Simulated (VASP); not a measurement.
# C2SO2 in VASP: further runs

Runs on C2SO2. Level: LDA. Tasks: single point.

All numbers are computed with VASP 6.6.1; they aren't measurements. Logs are shortened: lines on timing, memory, paths and dates and some standing lists are left out, and cuts for length are marked.

**1. The cell of the first run**

The cell holds an amorphous packing of atoms, 15 atoms: a = 5.751 Å, b = 5.751 Å, c = 5.751 Å, α = 90.00°, β = 90.00°, γ = 90.00°.

**2. Single point, LDA**

The input, INCAR:

```
PREC     = Accurate       # precision mode
ENCUT    = 520            # plane-wave cutoff, eV
EDIFF    = 1E-6           # SCF threshold, eV
ISMEAR   = -1             # smearing method
SIGMA    = 0.02           # smearing width, eV
LREAL    = F              # projectors in reciprocal space
LASPH    = T              # aspherical terms in the spheres
NELM     = 120            # most SCF steps
ALGO     = Normal         # electronic algorithm
ISIF     = 2              # what is computed and relaxed
LWAVE    = F              # write WAVECAR
LCHARG   = F              # write CHGCAR
GGA      = CA             # functional
NBANDS   = 52             # bands
GGA_COMPAT= F
```

The input, KPOINTS:

```
Automatic mesh
0
Gamma
  1 1 1
```

The input, POSCAR:

```
C2SO2
1.0
    5.7506720000      0.0000000000      0.0000000000
    0.0000000000      5.7506720000      0.0000000000
    0.0000000000      0.0000000000      5.7506720000
O C S
6 6 3
Direct
    0.7470779067      0.6349344911      0.0045559893
   -0.1505910961      0.8826968396      0.6825984859
    0.0497159289      0.1983246480      0.6432117846
    0.6944579694      0.5103229675      0.6415076360
    0.6334216245      0.0989797366      0.8694983821
    0.1892300587      0.0385172376      0.3065206988
    0.6357865655      0.5041497759      0.0970843060
    0.0304660047      0.8050189613      0.6612792383
    0.1029444907      0.3135111862      0.8071230632
    0.8257121950      0.5051583537      0.5046192862
    0.5349635660      0.1422094670      0.7078824875
    0.0063644736      0.0585670683      0.2237999316
    0.5604388496      0.3050426107      0.2678991255
    0.2863839217      0.7414785611      0.6370907609
    0.2348421193      0.4440872302      0.9947533088
```

Potentials or basis: VASP PAW LDA potentials, release 64 (O, C, S).

Launch:

```
> cat potpaw_LDA.64/O/POTCAR potpaw_LDA.64/C/POTCAR potpaw_LDA.64/S/POTCAR > POTCAR
> mpirun -np 1 vasp_gam > vasp.out
```

OUTCAR:

```text
PREC = Accurate
   ENCUT = 520
   EDIFF = 1E-6
   ISMEAR = -1
   LREAL = F
   LASPH = T
   NELM = 120
   ISIF = 2
   GGA = CA

 ion  position               nearest neighbor table
   1  0.747  0.635  0.005-   7 1.12
   2  0.849  0.883  0.683-   8 1.14
   3  0.050  0.198  0.643-   9 1.19
   4  0.694  0.510  0.642-  10 1.09
   5  0.633  0.099  0.869-  11 1.12
   6  0.189  0.039  0.307-  12 1.16
   7  0.636  0.504  0.097-   1 1.12  13 1.57  15 2.40
   8  0.030  0.805  0.661-   2 1.14  14 1.52
   9  0.103  0.314  0.807-   3 1.19  15 1.52
  10  0.826  0.505  0.505-   4 1.09  13 2.35
  11  0.535  0.142  0.708-   5 1.12
  12  0.006  0.059  0.224-   6 1.16
  13  0.560  0.305  0.268-   7 1.57  10 2.35  15 2.57
  14  0.286  0.741  0.637-   8 1.52  15 2.69
  15  0.235  0.444  0.995-   9 1.52   7 2.40  13 2.57  14 2.69

  LATTYP: Found a simple cubic cell.
 ALAT       =     5.7506720000

  Lattice vectors:

 A1 = (   5.7506720000,   0.0000000000,   0.0000000000)
 A2 = (   0.0000000000,   5.7506720000,   0.0000000000)
 A3 = (   0.0000000000,   0.0000000000,   5.7506720000)

Analysis of symmetry for initial positions (statically):
=====================================================================
 Subroutine PRICEL returns:
 Original cell was already a primitive cell.

 Routine SETGRP: Setting up the symmetry group for a
 simple cubic supercell.

 Subroutine GETGRP returns: Found  1 space group operations
 (whereof  1 operations were pure point group operations)
 out of a pool of 48 trial point group operations.

The static configuration has the point symmetry C_1 .

Analysis of symmetry for dynamics (positions and initial velocities):
=====================================================================
 Subroutine PRICEL returns:
 Original cell was already a primitive cell.

 Routine SETGRP: Setting up the symmetry group for a
 simple cubic supercell.

 Subroutine GETGRP returns: Found  1 space group operations
 (whereof  1 operations were pure point group operations)
 out of a pool of 48 trial point group operations.

The dynamic configuration has the point symmetry C_1 .

 Subroutine INISYM returns: Found  1 space group operations
 (whereof  1 operations are pure point group operations),
 and found     1 'primitive' translations

----------------------------------------------------------------------------------------

                                     Primitive cell

  volume of cell :     190.1760

  direct lattice vectors                    reciprocal lattice vectors
     5.750672000  0.000000000  0.000000000     0.173892721  0.000000000  0.000000000
     0.000000000  5.750672000  0.000000000     0.000000000  0.173892721  0.000000000
     0.000000000  0.000000000  5.750672000     0.000000000  0.000000000  0.173892721

  length of vectors
     5.750672000  5.750672000  5.750672000     0.173892721  0.173892721  0.173892721

  position of ions in fractional coordinates (direct lattice)
     0.747077907  0.634934491  0.004555989
     0.849408904  0.882696840  0.682598486
     0.049715929  0.198324648  0.643211785
     0.694457969  0.510322968  0.641507636
     0.633421625  0.098979737  0.869498382
     0.189230059  0.038517238  0.306520699
     0.635786565  0.504149776  0.097084306
     0.030466005  0.805018961  0.661279238
     0.102944491  0.313511186  0.807123063
     0.825712195  0.505158354  0.504619286
     0.534963566  0.142209467  0.707882488
     0.006364474  0.058567068  0.223799932
     0.560438850  0.305042611  0.267899126
     0.286383922  0.741478561  0.637090761
     0.234842119  0.444087230  0.994753309

  ion indices of the primitive-cell ions
   primitive index   ion index
                 1           1
                 2           2
                 3           3
                 4           4
                 5           5
                 6           6
                 7           7
                 8           8
                 9           9
                10          10
                11          11
                12          12
                13          13
                14          14
                15          15

----------------------------------------------------------------------------------------

 KPOINTS: Automatic mesh

Automatic generation of k-mesh.
 Grid dimensions read from file:
 generate k-points for:    1    1    1

 Generating k-lattice:

  Cartesian coordinates                     Fractional coordinates (reciprocal lattice)
     0.173892721  0.000000000  0.000000000     1.000000000  0.000000000  0.000000000
     0.000000000  0.173892721  0.000000000     0.000000000  1.000000000  0.000000000
     0.000000000  0.000000000  0.173892721     0.000000000  0.000000000  1.000000000

  Length of vectors
     0.173892721  0.173892721  0.173892721

  Shift w.r.t. Gamma in fractional coordinates (k-lattice)
     0.000000000  0.000000000  0.000000000

 Subroutine IBZKPT returns following result:
 ===========================================

 Found      1 irreducible k-points:

 Following reciprocal coordinates:
            Coordinates               Weight
  0.000000  0.000000  0.000000      1.000000
   k-points           NKPTS =      1   k-points in BZ     NKDIM =      1   number of bands    NBANDS=     52
   number of dos      NEDOS =    301   number of ions     NIONS =     15
   total plane-waves  NPLWV = 110592
   dimension x,y,z NGX =    48 NGY =   48 NGZ =   48
   dimension x,y,z NGXF=    96 NGYF=   96 NGZF=   96
   ions per type =               6   6   3
   NGX,Y,Z   is equivalent  to a cutoff of  13.88, 13.88, 13.88 a.u.
   NGXF,Y,Z  is equivalent  to a cutoff of  27.75, 27.75, 27.75 a.u.
 SYSTEM =  unknown system
   PREC   = accura    normal or accurate (medium, high low for compatibility)
   ISTART =      0    job   : 0-new  1-cont  2-samecut
   ICHARG =      2    charge: 1-file 2-atom 10-const
   ISPIN  =      1    spin polarized calculation?
   LNONCOLLINEAR =      F non collinear calculations
   LSORBIT =      F    spin-orbit coupling
   LASPH  =      T    aspherical Exc in radial PAW
   ENCUT  =  520.0 eV  38.22 Ry    6.18 a.u.  10.69 10.69 10.69*2*pi/ulx,y,z
   NELM   =    120;   NELMIN=  2; NELMDL= -5     # of ELM steps
   EDIFF  = 0.1E-05   stopping-criterion for ELM
   LREAL  =      F    real-space projection
[... 7 lines left out ...]
   TEBEG  =    0.0;   TEEND  =   0.0 temperature during run
   PSTRESS=    0.0 pullay stress
   NELECT =      78.0000    total number of electrons
   NUPDOWN=      -1.0000    fix difference up-down
   EMIN   =  10.00;   EMAX   =-10.00  energy-range for DOS
   EFERMI =   0.00;   METHOD = LEGACY
   ISMEAR =    -1;   SIGMA  =   0.02  broadening in eV -4-tet -1-fermi 0-gaus
   EFERMI_NEDOS =   21; number of points for ismear=-14 and -15
   IALGO  =     38    algorithm
   IMIX   =      4    mixing-type and parameters
     AMIX     =   0.40;   BMIX     =  1.00
     AMIX_MAG =   1.60;   BMIX_MAG =  1.00
  volume/ion in A,a.u.               =      12.68        85.56
  Fermi-wavevector in a.u.,A,eV,Ry     =   1.216338  2.298546 20.129537  1.479479
  Thomas-Fermi vector in A             =   2.351696
   LORBIT       =      0    0 simple, 1 ext, 2 COOP (PROOUT), +10 PAW based schemes
   GGA     = CA    functional components
   LHFCALC =     F    Hartree Fock is set to
   AEXX    =    0.0000 exact exchange contribution
   IVDW    =     0    specifies the selected vdW correction
   LEPSILON=     F    determine dielectric tensor
   LRPA    =     F    only Hartree local field effects (RPA)
 non-spin polarized calculation
  energy-cutoff  :      520.00
  volume of cell :      190.18
 maximum number of plane-waves:      2569
 NGX is ok and might be reduce to    42
   NGX = 21   NGY = 21   NGZ = 21

 number of electron      78.0000000 magnetization

 Free energy of the ion-electron system (eV)
  ---------------------------------------------------
  ext. energy  EPLUGINS =         0.00000000
  ---------------------------------------------------
  free energy    TOTEN  =      -105.07050778 eV

  energy without entropy =     -105.07050778  energy(sigma->0) =     -105.07050778

 E-fermi :   2.9741     XC(G=0):  -9.9347

 val. band max:        2.4175479936   @ k =   0.0000   0.0000   0.0000
 cond. band min:       4.5592619597   @ k =   0.0000   0.0000   0.0000
 fundamental gap:      2.1417139661
 Fermi energy:         2.9740859445

 k-point     1 :       0.0000    0.0000    0.0000
  band No.  band energies     occupation
      1     -21.9734      2.00000
      2     -21.3508      2.00000
      3     -21.2706      2.00000
      4     -20.8007      2.00000
      5     -20.5244      2.00000
      6     -19.9114      2.00000
[... 43 lines left out ...]
     50       7.2538      0.00000
     51       7.8704      0.00000
 [bands above 51 left out]

------------------------ aborting loop because EDIFF is reached ----------------------------------------

  FORCE on cell =-STRESS in cart. coord.  units (eV):
  Direction    XX          YY          ZZ          XY          YZ          ZX
  --------------------------------------------------------------------------------------
  -------------------------------------------------------------------------------------
  Total       23.5603219     29.6337840     27.6199381      1.7665864     -2.7302177     -4.8701872
  in kB      198.4888015    249.6559382    232.6898773     14.8829724    -23.0012834    -41.0298987
  external PRESSURE =     226.9448723 kB  Pullay stress =       0.0000000 kB

 VOLUME and BASIS-vectors are now :
 -----------------------------------------------------------------------------
  energy-cutoff  :      520.00
  volume of cell :      190.18
      direct lattice vectors                 reciprocal lattice vectors
     5.750672000  0.000000000  0.000000000     0.173892721  0.000000000  0.000000000
     0.000000000  5.750672000  0.000000000     0.000000000  0.173892721  0.000000000
     0.000000000  0.000000000  5.750672000     0.000000000  0.000000000  0.173892721

 POSITION                                       TOTAL-FORCE (eV/Angst)
 -----------------------------------------------------------------------------------
      4.29620      3.65130      0.02620         2.018112      4.328028     -1.889460
      4.88467      5.07610      3.92540        -1.304491     -0.364188     -0.756082
      0.28590      1.14050      3.69890         0.360296      2.224003      1.907462
      3.99360      2.93470      3.68910        -5.721278      0.084591      6.190117
      3.64260      0.56920      5.00020         0.248379      0.249807      2.541786
      1.08820      0.22150      1.76270        -2.316345     -0.126111     -2.436435
      3.65620      2.89920      0.55830        -1.193726     -4.133067      3.314576
      0.17520      4.62940      3.80280         2.366705     -0.456215     -0.203994
      0.59200      1.80290      4.64150        -0.181480     -1.562392     -2.368381
      4.74840      2.90500      2.90190         5.395274      0.190888     -6.018950
      3.07640      0.81780      4.07080        -1.922737      0.366286     -1.788484
      0.03660      0.33680      1.28700         2.202422     -0.737397      0.653996
      3.22290      1.75420      1.54060         0.029829     -0.183996     -0.253716
      1.64690      4.26400      3.66370         1.335107     -0.190049     -0.871448
      1.35050      2.55380      5.72050        -1.316070      0.309812      1.979014
 -----------------------------------------------------------------------------------
    total drift:                                0.000022      0.000117      0.001743

  FREE ENERGIE OF THE ION-ELECTRON SYSTEM (eV)
  ---------------------------------------------------
  free  energy   TOTEN  =      -105.0705077779 eV

  energy  without entropy=     -105.0705077779  energy(sigma->0) =     -105.07050778
```

Run time: 21 s. Hardware: 1 thread of Intel Xeon 8259CL, shared host; peak memory 0.23 GiB.

Results:

- Free energy: -105.0705 eV
- Pressure: 22.7 GPa
- Largest force: 8.430 eV/Å
- Band gap on the k mesh: 2.14 eV

Forces on the atoms (eV/Å):
```
O    2.018  4.328 -1.889
O   -1.304 -0.364 -0.756
O    0.360  2.224  1.907
O   -5.721  0.085  6.190
O    0.248  0.250  2.542
O   -2.316 -0.126 -2.436
C   -1.194 -4.133  3.315
C    2.367 -0.456 -0.204
C   -0.181 -1.562 -2.368
C    5.395  0.191 -6.019
C   -1.923  0.366 -1.788
C    2.202 -0.737  0.654
S    0.030 -0.184 -0.254
S    1.335 -0.190 -0.871
S   -1.316  0.310  1.979
```

Caveat: the k points lie up to 1.09 Å⁻¹ apart.

**3. Single point, LDA**

This run uses another cell than the first one, of 17.34 Å³/atom, 1.368 times its volume.

The input, INCAR:

```
SYSTEM = C2SO2
  ALGO = Normal
  EDIFF = 1E-6
  ENCUT = 520
  GGA = CA
  GGA_COMPAT = .False.
  ISIF = 2
  ISMEAR = -1
  LASPH = .True.
  LCHARG = .True.
  LELF = .True.
  LREAL = .False.
  LVHAR = .True.
  LWAVE = .False.
  NBANDS = 52
  NELM = 120
  PREC = Accurate
  SIGMA = 0.02
```

The input, KPOINTS:

```
k-points
0
Gamma
  1 1 1
  0 0 0
```

The input, POSCAR:

```
C2SO2
1.0
    6.3832220000      0.0000000000      0.0000000000
    0.0000000000      6.3832220000      0.0000000000
    0.0000000000      0.0000000000      6.3832220000
O C S
6 6 3
Direct
    0.7823635149      0.6736879902      0.0474368587
   -0.1261431923      0.8992010618      0.6926126022
    0.0250187131      0.2281293052      0.6429981599
    0.7732928606      0.5345576262      0.6431704866
    0.6156765345      0.1315949845      0.8555867241
    0.2474142369      0.1246862478      0.3885341917
    0.6590715473      0.5619732480      0.1261431923
    0.0263816612      0.8245365742      0.6734843313
    0.1037250467      0.3104545009      0.7944263884
    0.9068774359      0.5226827455      0.5215861206
    0.5542185436      0.1094274960      0.6774321808
    0.1648227181      0.0883879646      0.2339414170
    0.5348552815      0.3965552193      0.2483855332
    0.2439520355      0.7364149328      0.6155512060
    0.2387195683      0.4227958858      0.9688680732
```

Potentials or basis: VASP PAW LDA potentials, release 64 (O, C, S).

Launch:

```
> cat potpaw_LDA.64/O/POTCAR potpaw_LDA.64/C/POTCAR potpaw_LDA.64/S/POTCAR > POTCAR
> mpirun -np 1 vasp_gam > vasp.out
```

Wall time 30 s (1 thread of Intel Xeon 8259CL, shared host); peak memory 0.24 GiB.

Results (log left out):

- Free energy: -107.9070 eV
- Pressure: 5.1 GPa
- Largest force: 9.118 eV/Å
- Band gap on the k mesh: 2.83 eV

Forces on the atoms (eV/Å):
```
O   -0.866  0.117  0.104
O   -8.047  3.490  1.454
O    1.118  1.438  3.690
O   -0.025 -0.355 -0.493
O   -2.536 -0.558 -6.034
O    0.139  0.119 -1.436
C    1.806  0.541 -0.231
C    8.577 -2.728 -1.459
C    0.039 -0.910 -1.718
C   -1.801 -0.401 -0.563
C    2.231  0.993  6.437
C   -0.061 -0.506  0.304
S    0.257 -0.320  0.968
S    0.980 -0.054  0.110
S   -1.809 -0.867 -1.134
```

Stress tensor (GPa, compression positive):
```
 8.89 -3.16 -1.93
-3.16  8.40 -2.25
-1.93 -2.25 -1.97
```

Levels at points of the mesh, in eV from the valence-band top:
| k point | band 35 | band 36 | band 37 | band 38 | band 39 | band 40 | band 41 | band 42 | band 43 | band 44 |
| --- | --- | --- | --- | --- | --- | --- | --- | --- | --- | --- |
| (0.00, 0.00, 0.00) | -1.69 | -1.26 | -0.79 | -0.66 | 0.00 | 2.83 | 3.27 | 3.45 | 3.69 | 3.79 |

Caveat: the k points lie up to 0.98 Å⁻¹ apart.

**4. Single point, LDA**

This run uses another cell than the first one, of 28.20 Å³/atom, 2.224 times its volume.

The input, INCAR:

```
SYSTEM = C2SO2
  ALGO = Normal
  EDIFF = 1E-6
  ENCUT = 520
  GGA_COMPAT = .False.
  ISIF = 2
  ISMEAR = -1
  LASPH = .True.
  LCHARG = .False.
  LREAL = .False.
  LWAVE = .False.
  NBANDS = 52
  NELM = 120
  PREC = Accurate
  SIGMA = 0.02
```

KPOINTS is that of step 3.

The input, POSCAR:

```
C2SO2
1.0
    7.5066610000      0.0000000000      0.0000000000
    0.0000000000      7.5066610000      0.0000000000
    0.0000000000      0.0000000000      7.5066610000
O C S
6 6 3
Direct
    0.7763638187      0.5908352595      0.0628908112
   -0.0115230993      1.0368791131      0.4894453073
    0.2108260917      0.3534727357      0.5971363300
    0.9046099191      0.4608973284      0.6688726186
    0.7902847884      0.1280729208      0.8585574865
    0.3764922913      0.0316918534      0.3407773443
    0.6931310739      0.5459551191      0.1907239450
    0.0607593709      0.9475984063      0.5988148392
    0.2676689410      0.3389789415      0.7390236485
    0.8988283872      0.5827357863      0.5851336566
    0.6908664185      0.2192452810      0.7861418013
    0.4071051031      0.0206882927      0.1911768761
    0.5958841088      0.4379044158      0.3470251287
    0.1694761492      0.8087883548      0.7087039098
    0.3111902882      0.3341698793      0.9400984006
```

Launch:

```
> cat potpaw_LDA.64/O/POTCAR potpaw_LDA.64/C/POTCAR potpaw_LDA.64/S/POTCAR > POTCAR
> mpirun -np 1 vasp_gam > vasp.out
```

Run time: 48 s. Hardware: 1 thread of Intel Xeon 8259CL, shared host; peak memory 0.31 GiB.

The run converged. Its results:

```yaml
Free_energy: -110.3841 eV
Pressure: -0.8 GPa
Largest_force: 3.708 eV/Å
Band_gap_on_the_k_mesh: 4.18 eV
```

Forces on the atoms (eV/Å):
```
O   -1.442 -0.029  2.161
O    0.673 -0.926  1.953
O    0.252 -0.226 -1.981
O    0.083 -2.815  2.158
O   -0.909  0.825 -0.610
O    0.232 -0.066 -1.381
C    0.623 -1.553 -0.818
C   -0.193  0.331 -2.012
C   -0.255  0.239  1.705
C   -0.439  2.935 -2.224
C    0.816 -1.011  0.589
C   -0.239  0.028  1.423
S    0.663  1.506 -1.455
S   -0.240  0.848  0.221
S    0.375 -0.086  0.270
```

Stress tensor (GPa, compression positive):
```
-0.68  0.30  0.85
 0.30 -0.10  0.51
 0.85  0.51 -1.65
```

Levels at points of the mesh, in eV from the valence-band top:
```tsv
k point	band 35	band 36	band 37	band 38	band 39	band 40	band 41	band 42	band 43	band 44
(0.00, 0.00, 0.00)	-0.49	-0.46	-0.39	-0.31	0.00	4.18	4.29	4.43	4.54	4.63
```

Caveat: the k points lie up to 0.84 Å⁻¹ apart.

(Continued in part 2 of 2.)
